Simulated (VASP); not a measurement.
Wanted: the native input for a VASP 6.6.1 run.

```
Task                   : single point
Functional             : PBE
Potentials or basis    : VASP PAW PBE potentials, release 64 (Lu, Si, N)
Cutoff                 : 600 eV
k mesh                 : 6 × 6 × 3
Occupations            : gaussian, width 0.2 eV
Spin                   : no spin polarisation
Dipole correction      : no
Further INCAR settings : ALGO = Normal; EDIFF = 1e-06; NBANDS = 27
```

The structure of LuSi2N lies in POSCAR:

```
LuSi2N
1.0
    3.0241300691      0.0000000000      0.0000000000
   -1.5120650345      2.6189734642      0.0000000000
    0.0000000000      0.0000000000      7.3951382278
Lu Si N
1 2 1
Direct
    0.0000000000      0.0000000000      0.4401707263
    0.3333333333      0.6666666667      0.8536050535
    0.6666666667      0.3333333333      0.1213996674
    0.0000000000      0.0000000000      0.7492694429
```

The cell was generated, and may not be a known phase.

These files were run (other wordings do the same):

INCAR

```
PREC = Accurate
ENCUT = 600
EDIFF = 1E-6
ISMEAR = 0
SIGMA = 0.2
LREAL = F
LASPH = T
NELM = 120
ALGO = Normal
ISIF = 2
LWAVE = F
LCHARG = F
GGA = PE
NBANDS = 27
GGA_COMPAT = F
```

KPOINTS

```
regular mesh
0
Gamma
  6 6 3
```

Potentials or basis: VASP PAW PBE potentials, release 64 (Lu, Si, N).

Command:

```console
$ cat potpaw_PBE.64/Lu/POTCAR potpaw_PBE.64/Si/POTCAR potpaw_PBE.64/N/POTCAR > POTCAR
$ mpirun -np 1 vasp_std > vasp.out
```

It gave:

| Item | Value |
| --- | --- |
| Pressure | 0.3 GPa |
| Largest force | 0.049 eV/Å |
| Band gap on the k mesh | zero (bands 19 and 20 overlap by 2.90 eV) |

Caveat: the k points lie up to 0.40 Å⁻¹ apart, too coarse for converged energies and pressures of a metal; spin-orbit coupling is left out, which moves the levels of the heavy elements.

Wall time 28 s on 1 thread of Intel Xeon 8481C, on a shared host, peak memory 0.2 GiB.
